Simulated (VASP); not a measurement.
Pd: single point with RPBE

The system is Pd.

```
Pd
1.0
     4.66658    0.00000    0.00000
    -2.33329    4.04138    0.00000
     0.00000    0.00000    2.77718
Pd
3
Cartesian
  0.0000 0.0000 2.7772
  0.0000 2.6943 1.3886
  2.3333 1.3471 1.3886
```

This isn't the form of Pd at room conditions, which is fcc.

| Property | Result |
| --- | --- |
| Program | VASP 6.6.1 |
| Task | single point |
| Functional | RPBE |
| Potentials or basis | VASP PAW PBE potentials, release 64 (Pd) |
| Cutoff | 520 eV |
| k mesh | 9 × 9 × 13 |
| Occupations | fermi-dirac, width 0.1 eV |
| Spin | no spin polarisation |
| Dipole correction | no |
| Further INCAR settings | ALGO = Normal; EDIFF = 1e-07; NBANDS = 22 |

| Property | Result |
| --- | --- |
| Pressure | -8.6 GPa |
| Band gap on the k mesh | zero (bands 15 and 16 overlap by 0.68 eV) |

Stress tensor (GPa, compression positive):
```
-8.70  0.00  0.00
 0.00 -8.70  0.00
 0.00  0.00 -8.54
```

Levels at points of the mesh, in eV from the Fermi level:
| k point | band 11 | band 12 | band 13 | band 14 | band 15 | band 16 | band 17 | band 18 | band 19 | band 20 |
| --- | --- | --- | --- | --- | --- | --- | --- | --- | --- | --- |
| (0.00, 0.00, 0.00) | -1.26 | -1.26 | -1.15 | -1.15 | 0.05 | 0.05 | 6.79 | 6.79 | 6.80 | 6.80 |

Run time: 35 s on 1 thread of Intel(R) Xeon(R) 6975P-C (Granite Rapids), with other jobs on the host, peak memory 0.22 GiB.

Caveat: the cell stands under tension; the PAW data sets were made with another functional, which shifts forces and pressure a little.
